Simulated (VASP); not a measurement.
Sc:

```
Sc
1.0
     3.29122    0.00000    0.00000
    -1.64561    2.85028    0.00000
     0.00000    0.00000    5.33257
Sc
2
Direct
  0.33333 0.66667 0.25000
  0.66667 0.33333 0.75000
```

| Item | Value |
| --- | --- |
| Program | VASP 6.6.1 |
| Task | relaxation of cell and atoms |
| Functional | PBE |
| Potentials or basis | VASP PAW PBE potentials, release 64 (Sc_sv) |
| Cutoff | 600 eV |
| k mesh | 15 × 15 × 8 |
| Occupations | gaussian, width 0.1 eV |
| Spin | no spin polarisation |

At the start: pressure -0.6 GPa; volume 25.01 Å³/atom.

Question: Where does the relaxation end?

Answer: Over 6 steps the energy falls by 6.8 meV/atom and the volume is 24.67 Å³/atom (-1.4 %); space group P6_3/mmc (No. 194, to 0.1 Å) before and after.

Step by step:
```csv
step,energy change (eV),largest force (eV/Å),pressure (GPa),volume (Å³)
1,0.0000,0.0000,-0.61,50.02
2,-0.0108,0.0000,0.05,49.33
3,-0.0127,0.0000,0.47,48.95
4,-0.0127,0.0000,0.49,48.91
5,-0.0136,0.0000,-0.08,49.41
6,-0.0137,0.0000,0.00,49.34
```

Final structure:
```xyz
2
Lattice="3.3209 0.0000 0.0000 -1.6604 2.8760 0.0000 0.0000 0.0000 5.1658" Properties=species:S:1:pos:R:3 pbc="T T T"
Sc    0.0000    1.9173    1.2915
Sc    1.6604    0.9587    3.8744
```

Run time: the PBE cell relaxation behind this (2 atoms in its input) needed 15 min (wall time) on one MPI rank of Intel Xeon 8259CL. Launch command: `mpirun -np 1 vasp_std > vasp.out`. The host was shared, so the time is rough.
